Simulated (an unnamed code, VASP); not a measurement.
## SiGe: VASP beside the unnamed code

File POSCAR:

```
SiGe
1.0
    3.9044512986      0.0000000000      0.0000000000
   -1.9522256493      3.3813540124      0.0000000000
    0.0000000000      0.0000000000      6.4507830000
Si Ge
2 2
Direct
    0.6666666700      0.3333333300      0.8746070000
    0.3333333300      0.6666666700      0.3746070000
    0.6666666700      0.3333333300      0.5003920000
    0.3333333300      0.6666666700      0.0003920000
```

INCAR.step1

```
SYSTEM = SiGe
  PREC = Accurate
  ENCUT = 550
  ISMEAR = 0
  SIGMA = 0.1
  LREAL = .FALSE.
  LASPH = .TRUE.
  NELM = 120
  NBANDS = 26
  GGA = PE
  ALGO = Normal
  EDIFF = 1E-5
  LWAVE = .TRUE.
  LCHARG = .FALSE.
  GGA_COMPAT = .FALSE.
```

The input INCAR.step2:

```
SYSTEM = SiGe
  PREC = Accurate
  ENCUT = 550
  EDIFF = 1E-6
  ISMEAR = 0
  SIGMA = 0.1
  LREAL = .FALSE.
  LASPH = .TRUE.
  NELM = 120
  ALGO = Normal
  ISIF = 2
  LWAVE = .FALSE.
  LCHARG = .TRUE.
  METAGGA = R2SCAN
  LMIXTAU = .TRUE.
  LELF = .TRUE.
  LVHAR = .TRUE.
  NBANDS = 26
  ISTART = 1
  GGA_COMPAT = .FALSE.
```

File KPOINTS:

```
Automatic mesh
0
G
  6 6 4
  0 0 0
```

Input for the unnamed code:

```yaml
crystal:
  lattice:
    - [3.9044512986, 0.0, 0.0]
    - [-1.9522256493, 3.3813540124, 0.0]
    - [0.0, 0.0, 6.450783]
  atoms:
    - { symbol: Si, position: [0.66666667, 0.33333333, 0.874607] }
    - { symbol: Si, position: [0.33333333, 0.66666667, 0.374607] }
    - { symbol: Ge, position: [0.66666667, 0.33333333, 0.500392] }
    - { symbol: Ge, position: [0.33333333, 0.66666667, 0.000392] }
basis:
  ecutwfc: 500
kpoints:
  mp_grid: { grid: [6, 6, 4] }
hamiltonian:
  xc: r2scan
scf:
  occupations: { method: gaussian, width: 0.1 }
  lower_state_search: "off"
output:
  forces: true
  stress: true
  eigenvalues: true
```

Alike in both runs: task single point; functional r2SCAN; k mesh 6 × 6 × 4; occupations gaussian, width 0.1 eV; no spin polarisation.

|  | VASP | unnamed code |
| --- | --- | --- |
| version | VASP 6.6.1 | unnamed code |
| potentials or method | VASP PAW PBE potentials, release 64 (Si, Ge_d), cutoff 550 eV | scalar-relativistic, plane waves, PAW |
| valence electrons in the cell | 36 | 36 |

The unnamed code gave:

```
gap on the k mesh at the Fermi level (eV)                     : 0.66
least direct gap on the mesh (eV)                             : 0.78
pressure (GPa)                                                : 0.1
traceless stress, the component that is largest in VASP (GPa) : -0.12
rms of the force components (eV/Å)                            : 0.007
```

Question: Estimate VASP's values.

Answer: gap on the k mesh at the Fermi level (eV): 0.66; least direct gap on the mesh (eV): 0.78; pressure (GPa): 0.0; traceless stress, the component that is largest in VASP (GPa): -0.13; rms of the force components (eV/Å): 0.004.

VASP's potentials were made for PBE, not for r2SCAN. Atom by atom the forces differ by 0.002 eV/Å (rms over components).

Time and hardware:

- unnamed code: 4.1 s of wall time on 1 thread of an Intel Xeon 6975P-C (Granite Rapids), started by `dft run input.yaml --threads 1 --pin off --max-ram 2560MiB --backend cpu --events-out ev --progress --plain --runs-dir out`.

Each time is that of a single run on a host shared with other jobs, which can slow it. A time includes anything else that the run computed. The unnamed code was a development build.
